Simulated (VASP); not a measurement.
The system is Ga4TeO.

```
CELL_PARAMETERS angstrom
5.10049 0.00000 0.00000
0.00000 5.10049 0.00000
0.00000 0.00000 5.10049
ATOMIC_POSITIONS crystal
Ga 0.69390 0.69390 0.69390
Ga 0.30610 0.30610 0.69390
Ga 0.30610 0.69390 0.30610
Ga 0.69390 0.30610 0.30610
Te 0.00000 0.00000 0.00000
O 0.50000 0.50000 0.50000
```

The cell was generated, and may not be a known phase.

| Property | Result |
| --- | --- |
| Program | VASP 6.6.1 |
| Task | relaxation of cell and atoms |
| Functional | PBE |
| Potentials or basis | VASP PAW PBE potentials, release 64 (Ga_d, Te, O) |
| Cutoff | 600 eV |
| k mesh | 3 × 3 × 3 |
| Occupations | gaussian, width 0.15 eV |
| Spin | no spin polarisation |

At the start: pressure 21.2 GPa; volume 22.11 Å³/atom.

**Question.** Where does the relaxation end?

**Answer.** Over 9 steps the energy falls by 703.4 meV/atom and the volume is 32.33 Å³/atom (+46.2 %); space group P-43m (No. 215, to 0.1 Å) before and after.

The path:
```tsv
step	energy change (eV)	largest force (eV/Å)	pressure (GPa)	volume (Å³)
1	0.0000	7.1051	21.23	132.69
2	-3.1973	1.9986	-0.16	197.31
3	-3.9214	0.7523	2.61	167.10
4	-3.9201	0.8476	2.40	168.31
5	-4.1198	0.5241	1.03	179.40
6	-4.2118	0.1814	-0.38	197.64
7	-4.2122	0.1968	-0.34	196.60
8	-4.2122	0.2055	-0.31	196.01
9	-4.2207	0.0571	-0.05	193.97
```

Final structure:
```
CELL_PARAMETERS angstrom
5.78863 0.00000 0.00000
0.00000 5.78863 0.00000
0.00000 0.00000 5.78863
ATOMIC_POSITIONS crystal
Ga 0.70977 0.70977 0.70977
Ga 0.29023 0.29023 0.70977
Ga 0.29023 0.70977 0.29023
Ga 0.70977 0.29023 0.29023
Te 0.00000 0.00000 0.00000
O 0.50000 0.50000 0.50000
```

Caveat: the k points lie up to 0.36 Å⁻¹ apart in the final cell; the volume moved by over 15 % at a fixed basis, so the end points are rough; the relaxation stopped at a loose force limit of 0.08 eV/Å, so its end isn't a converged minimum.

The PBE cell relaxation behind this (6 atoms in its input) needed 5.4 min on one MPI rank of Intel Xeon 8481C. The command was `mpirun -np 1 vasp_std > vasp.out`. The host was shared with other jobs, which can slow a run.
